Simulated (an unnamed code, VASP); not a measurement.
One calculation of CoSi2, two programs

```
Co Si
1.0
     0.00000    2.51914    2.67994
     2.67994    0.00000    2.67994
     2.67994    2.51914    0.00000
Co Si
1 2
Cartesian
  0.0000 0.0000 0.0000
  1.3400 1.2596 1.3400
  4.0199 3.7787 4.0199
```

Change from the starting cell: strain -0.0600 x Voigt [0, 1, 0, 0, 0, 0], atoms carried along.

Alike in both runs: task single point; functional PBE; k mesh 16 × 16 × 16; occupations gaussian, width 0.15 eV; no spin polarisation.

```csv
,VASP,unnamed code
version,VASP 6.6.1,unnamed code
potentials or method,"VASP PAW PBE potentials, release 64 (Co, Si)","scalar-relativistic, plane waves, PAW"
plane-wave cutoff (eV),520,420
valence electrons in the cell,17,25
```

The unnamed code gave:

| Quantity | Value |
| --- | --- |
| gap on the k mesh at the Fermi level (eV) | none |
| pressure (GPa) | 13.1 |
| traceless stress, the component that is largest in VASP (GPa) | 5.28 |

Problem. Which values does VASP return?

Solution. gap on the k mesh at the Fermi level (eV): none; pressure (GPa): 12.9; traceless stress, the component that is largest in VASP (GPa): 5.27.

A gap of «none» marks a metal or a gap that the smearing closes. With one functional, cell and mesh, what is left measures potentials, basis and numerics. VASP's potentials hold 17 valence electrons a cell and the unnamed code's 25, so a difference there can come from the potentials and not from the codes.

Time and hardware:

- unnamed code: 13 s of wall time on 1 thread of an AMD EPYC 7R43 (Zen 3), started by `dft run input.yaml --threads 1 --pin off --max-ram 2560MiB --backend cpu --events-out ev --progress --plain --runs-dir out`.

Each time is that of a single run on a shared host, so it is rough. A run may also have computed things that aren't shown. The unnamed code was a development build. These times show the scale of the cost.
